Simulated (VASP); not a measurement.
A run of VASP 6.6.1:

INCAR

```
SYSTEM = MgI2
ALGO = Normal
DIPOL = 0.5 0.5 0.291
EDIFF = 1E-6
ENCUT = 520
GGA = PE
GGA_COMPAT = .False.
IDIPOL = 3
ISIF = 2
ISMEAR = 0
LASPH = .True.
LCHARG = .False.
LDIPOL = .True.
LNONCOLLINEAR = .True.
LORBIT = 11
LORBMOM = .True.
LREAL = .False.
LSORBIT = .True.
LWAVE = .False.
MAGMOM = 0 0 0 0 0 0 0 0 0
NBANDS = 29
NELM = 150
PREC = Accurate
SIGMA = 0.01
```

Contents of KPOINTS:

```
k-points
0
Gamma
  12 12 1
  0 0 0
```

The input POSCAR:

```
MgI2
1.0
    4.0860463750      0.0000000000      0.0000000000
   -2.0430231875      3.5386199618      0.0000000000
    0.0000000000      0.0000000000     30.9076676032
Mg I
1 2
Direct
    0.3333333333      0.6666666667      0.2911898793
    0.6666666667      0.3333333333      0.3507496087
    0.6666666667      0.3333333333      0.2316301499
```

Potentials or basis: VASP PAW PBE potentials, release 64 (Mg, I).

Command:

```sh
$ cat potpaw_PBE.64/Mg/POTCAR potpaw_PBE.64/I/POTCAR > POTCAR
$ mpirun -np 1 vasp_ncl > vasp.out
```

Hardware: 1 thread of Intel Xeon 8259CL (shared host).

Task: Estimate the wall time of this run.

Result: It took 45 min on 1 thread of Intel Xeon 8259CL, with other jobs on the host, peak memory 1.6 GiB. Counts: scf iterations 22, k points 31.
